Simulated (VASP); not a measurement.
Co, 2 atoms in the cell. The structure is cubic, space group Fd-3m (No. 227). Conventional cell: a = 4.927 Å, b = 4.927 Å, c = 4.927 Å, α = 90.00°, β = 90.00°, γ = 90.00°. Within 2.8 Å of Co (site symmetry -43m) lie 4 Co at 2.13 Å. This isn't the form of Co at room conditions, which is hcp.

```yaml
Program: VASP 6.6.1
Task: relaxation of cell and atoms
Functional: RPBE
Potentials_or_basis: VASP PAW PBE potentials, release 64 (Co)
Cutoff: 600 eV
k_mesh: 11 × 11 × 11
Occupations: fermi-dirac, width 0.05 eV
Spin: collinear spin, ferromagnetic start
Starting_moments: "[1.7, 1.7] μB"
Dipole_correction: no
Further_INCAR_settings: ALGO = Normal; EDIFF = 1e-06; IBRION = 2; EDIFFG = -0.01; NSW = 80; ISIF = 3
```

Potentials or basis: VASP PAW PBE potentials, release 64 (Co).

Launch:

```sh
$ cat potpaw_PBE.64/Co/POTCAR > POTCAR
$ mpirun -np 1 vasp_std > vasp.out
```

Hardware: 1 thread of AMD EPYC 9R14 (Zen 4) (shared host).

Problem. How long does it take, and how much memory?

Solution. Run time: 3.2 min on 1 thread of AMD EPYC 9R14 (Zen 4) (shared host), peak memory 0.17 GiB. Counts: scf iterations 59, k points 56, ion steps 5.
